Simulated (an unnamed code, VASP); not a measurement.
**Ge in VASP and in the unnamed code**

The input INCAR:

```
SYSTEM = Ge
PREC = Accurate ; ENCUT = 520
EDIFF = 1E-6 ; ISMEAR = 0
SIGMA = 0.15 ; LREAL = .False.
LASPH = .True. ; NELM = 60
ALGO = Normal ; ISIF = 2
LWAVE = .False. ; LCHARG = .True.
GGA = PS ; LELF = .True.
LVHAR = .True. ; NBANDS = 21
```

The input KPOINTS:

```
Automatic mesh
0
Gamma
  20 20 20
  0 0 0
```

The input POSCAR:

```
Ge
1.0
   -2.4210210600      2.5713371100      1.4153927950
    2.4210210600     -2.5713371100      1.4153927950
    2.4210210600      2.5713371100     -1.4153927950
Ge
2
Direct
    0.1859430000      0.9359430000      0.2500000000
    0.8140570000      0.0640570000      0.7500000000
```

Input for the unnamed code:

```yaml
crystal:
  lattice:
    - [-2.42102106, 2.57133711, 1.415392795]
    - [2.42102106, -2.57133711, 1.415392795]
    - [2.42102106, 2.57133711, -1.415392795]
  atoms:
    - { symbol: Ge, position: [0.185943, 0.935943, 0.25] }
    - { symbol: Ge, position: [0.814057, 0.064057, 0.75] }
basis:
  ecutwfc: 420
kpoints:
  mp_grid: { grid: [20, 20, 20] }
hamiltonian:
  xc: pbesol
scf:
  occupations: { method: gaussian, width: 0.15 }
output:
  forces: true
  stress: true
  eigenvalues: true
```

Change from the starting cell: strain -0.030 along x and y, -0.015 along z, atoms carried along.

Alike in both runs: task single point; functional PBEsol; k mesh 20 × 20 × 20; occupations gaussian, width 0.15 eV; no spin polarisation.

|  | VASP | unnamed code |
| --- | --- | --- |
| version | VASP 6.6.1 | unnamed code |
| potentials or method | VASP PAW PBE potentials, release 64 (Ge_d) | scalar-relativistic, plane waves, PAW |
| plane-wave cutoff (eV) | 520 | 420 |
| valence electrons in the cell | 28 | 28 |

|  | VASP | unnamed code | unnamed code less VASP |
| --- | --- | --- | --- |
| gap on the k mesh at the Fermi level (eV) | none | none | - |
| pressure (GPa) | 3.5 | 3.6 | +0.10 |
| traceless stress, the component that is largest in VASP (GPa) | -0.99 | -1.02 | -0.033 |
| rms of the force components (eV/Å) | 0.027 | 0.026 | -0.0008 |

VASP's potentials were made for PBE, not for PBEsol. Atom by atom the forces differ by 0.001 eV/Å (rms over components). A gap of «none» marks a metal or a gap that the smearing closes. The functional is the same, so the differences come from potentials, cutoffs and numerics.

Cost of the runs:

- unnamed code: 15 s of wall time on 1 thread of an Intel Xeon 6975P-C (Granite Rapids), started by `dft run input.yaml --threads 1 --pin off --max-ram 2560MiB --backend cpu --events-out ev --progress --plain --runs-dir out`.

Each run was timed once on a host shared with other jobs, which can slow it. A time includes anything else that the run computed. The unnamed code was a development build.
